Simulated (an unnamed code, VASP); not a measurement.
**Al2InN3 in VASP and in the unnamed code**

File INCAR:

```
SYSTEM = Al2InN3
PREC     = Accurate       ! precision mode
ENCUT    = 520            ! plane-wave cutoff, eV
EDIFF    = 1E-7           ! SCF threshold, eV
ISMEAR   = 0              ! smearing method
SIGMA    = 0.01           ! smearing width, eV
LREAL    = .False.        ! projectors in reciprocal space
LASPH    = .True.         ! aspherical terms in the spheres
NELM     = 60             ! most SCF steps
ALGO     = Normal         ! electronic algorithm
ISIF     = 2              ! what is computed and relaxed
LWAVE    = .False.        ! write WAVECAR
LCHARG   = .False.        ! write CHGCAR
GGA      = PE             ! functional
NBANDS   = 26             ! bands
```

Contents of KPOINTS:

```
Automatic mesh
0
Gamma
  8 8 8
  0 0 0
```

POSCAR

```
Al2InN3
1.0
   -1.6359336690      4.9458945936      2.3303408343
    1.6359336690     -4.9458945936      2.3303408343
    1.6359336690      4.9458945936     -2.3303408343
Al N In
2 3 1
Direct
    0.6716146606      1.0011716692      0.6704429914
    0.3307286779      0.0011716692      0.3295570086
    0.4578117915      0.2745205120      0.1832912795
    0.0912292325      0.2745205120      0.8167087205
    0.6957414195      0.1957414195      0.5000000000
    0.0028742180      0.0028742180      0.0000000000
```

Input for the unnamed code:

```yaml
crystal:
  lattice:
    - [-1.635933669, 4.9458945936, 2.3303408343]
    - [1.635933669, -4.9458945936, 2.3303408343]
    - [1.635933669, 4.9458945936, -2.3303408343]
  atoms:
    - { symbol: Al, position: [0.6716146606, 1.0011716692, 0.6704429914] }
    - { symbol: "N", position: [0.4578117915, 0.274520512, 0.1832912795] }
    - { symbol: Al, position: [0.3307286779, 0.0011716692, 0.3295570086] }
    - { symbol: "N", position: [0.0912292325, 0.274520512, 0.8167087205] }
    - { symbol: In, position: [0.002874218, 0.002874218, 0.0] }
    - { symbol: "N", position: [0.6957414195, 0.1957414195, 0.5] }
kpoints:
  mp_grid: { grid: [8, 8, 8] }
hamiltonian:
  xc: pbe
scf:
  occupations: { method: fixed }
  n_extra_bands: 5
output:
  forces: true
  stress: true
  eigenvalues: true
```

Alike in both runs: task single point; functional PBE; k mesh 8 × 8 × 8; no spin polarisation.

|  | VASP | unnamed code |
| --- | --- | --- |
| version | VASP 6.6.1 | unnamed code |
| potentials or method | VASP PAW PBE potentials, release 64 (Al, N, In_d) | plane waves, PAW |
| plane-wave cutoff (eV) | 520 | 420 |
| occupations | gaussian, width 0.01 eV | fixed |
| valence electrons in the cell | 34 | 34 |

The unnamed code gave:

```
gap on the k mesh at the Fermi level (eV) : 1.49
pressure (GPa)                            : -4.6
rms of the force components (eV/Å)        : 0.022
```

Question: What did VASP give for the same quantities?

Answer: gap on the k mesh at the Fermi level (eV): 1.49; pressure (GPa): -4.7; rms of the force components (eV/Å): 0.021.

Cost of the runs:

- unnamed code: 7.6 s of wall time on 2 threads of an Arm Neoverse V1, started by `dft run input.yaml --threads 2 --pin off --max-ram 3686MiB --backend cpu --events-out ev --progress --plain --runs-dir out`.

Each run was timed once on a shared host, so it is rough. A time includes anything else that the run computed. The unnamed code was a development build.
